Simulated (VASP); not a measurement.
Write the native input for VASP 6.6.1 that does the following.

```yaml
Task: single point
Functional: r2SCAN
Potentials_or_basis: VASP PAW PBE potentials, release 64 (Nb_sv)
Cutoff: 550 eV
k_mesh: 8 × 8 × 8
Occupations: gaussian, width 0.1 eV
Spin: no spin polarisation
Dipole_correction: no
Further_INCAR_settings: ALGO = Normal; EDIFF = 1e-06; NBANDS = 12
```

The system is Nb.

```
Nb
1.0
    -1.65882    1.65882    1.65882
     1.65882   -1.65882    1.65882
     1.65882    1.65882   -1.65882
Nb
1
Direct
  0.00000 0.00000 0.00000
```

The input as run:

POSCAR

```
Nb
1.0
   -1.6588161896      1.6588161896      1.6588161896
    1.6588161896     -1.6588161896      1.6588161896
    1.6588161896      1.6588161896     -1.6588161896
Nb
1
Direct
    0.0000000000      0.0000000000      0.0000000000
```

INCAR.step1

```
ALGO = Normal
EDIFF = 1E-5
ENCUT = 550
GGA = PE
GGA_COMPAT = False
ISMEAR = 0
LASPH = True
LCHARG = False
LREAL = False
LWAVE = True
NBANDS = 12
NELM = 120
PREC = Accurate
SIGMA = 0.1
```

INCAR.step2

```
ALGO = Normal
EDIFF = 1E-6
ENCUT = 550
GGA_COMPAT = False
ISIF = 2
ISMEAR = 0
ISTART = 1
LASPH = True
LCHARG = True
LELF = True
LMIXTAU = True
LREAL = False
LVHAR = True
LWAVE = False
METAGGA = R2SCAN
NBANDS = 12
NELM = 120
PREC = Accurate
SIGMA = 0.1
```

KPOINTS

```
k-points
0
Gamma
  8 8 8
```

Potentials or basis: VASP PAW PBE potentials, release 64 (Nb_sv).

Launch:

```bash
$ cat potpaw_PBE.64/Nb_sv/POTCAR > POTCAR
$ cp INCAR.step1 INCAR
$ mpirun -np 1 vasp_std > vasp.out
$ cp INCAR.step2 INCAR
$ mpirun -np 1 vasp_std > vasp.out
```

Results of the run:

```
Pressure               : -2.2 GPa
Band gap on the k mesh : zero (an odd number of electrons rules out a gap without spin polarisation)
```

Caveat: the PAW data sets were made with another functional, which shifts forces and pressure a little.

It took 22 s on 1 thread of Intel(R) Xeon(R) Processor (Emerald Rapids), on a shared host, peak memory 0.14 GiB.
